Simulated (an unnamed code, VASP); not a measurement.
**Two plane-wave programs on Ta2Si**

```
Ta Si
1.0
     0.00000    0.00000   -5.49773
    -4.93165   -2.84729    0.00000
     0.00000    5.69457    0.00000
Ta Si
6 3
Direct
  0.69031 0.66667 0.66667
  0.69031 0.00000 0.33333
  0.69031 0.33333 0.00000
  0.30969 0.33333 0.33333
  0.30969 0.66667 0.00000
  0.30969 0.00000 0.66667
  0.00000 0.66667 0.33333
  0.00000 0.00000 0.00000
  0.00000 0.33333 0.66667
```

Alike in both runs: functional PBEsol; k mesh 8 × 6 × 6; occupations gaussian, width 0.1 eV; no spin polarisation.

The unnamed code relaxed the structure, and its values are those at the end. VASP's run is a single point on that final structure, the one shown.

```csv
,VASP,unnamed code
version,VASP 6.6.1,unnamed code
potentials or method,"VASP PAW PBE potentials, release 64 (Ta_pv, Si)","scalar-relativistic, plane waves, PAW"
plane-wave cutoff (eV),520,420
valence electrons in the cell,78,90
```

The unnamed code gave:

* gap on the k mesh at the Fermi level (eV): none
* pressure (GPa): 0.0
* rms of the force components (eV/Å): 0.001

Q: What did VASP give for the same quantities?

A: gap on the k mesh at the Fermi level (eV): none; pressure (GPa): 0.3; rms of the force components (eV/Å): 0.016.

VASP's potentials were made for PBE, not for PBEsol. A gap of «none» marks a metal or a gap that the smearing closes. VASP's potentials hold 78 valence electrons a cell and the unnamed code's 90, so a difference there can come from the potentials and not from the codes.

Neither program's run includes spin-orbit coupling.

Run times:

|  | unnamed code | VASP |
| --- | --- | --- |
| wall time | 21 s | not given |
| run on | 2 threads | 1 core |
| processor | Intel Xeon 6975P-C (Granite Rapids) | Intel Xeon 6975P-C (Granite Rapids) |
| launch command | `dft run input.yaml --threads 2 --pin off --max-ram 5120MiB --backend cpu --events-out ev --progress --plain --runs-dir out` | `mpirun -np 1 vasp_std > vasp.out` |

Each time is that of a single run on a host shared with other jobs, which can slow it. The unnamed code's time covers its whole relaxation, of 4 steps. The unnamed code was a development build. These times show the scale of the cost.
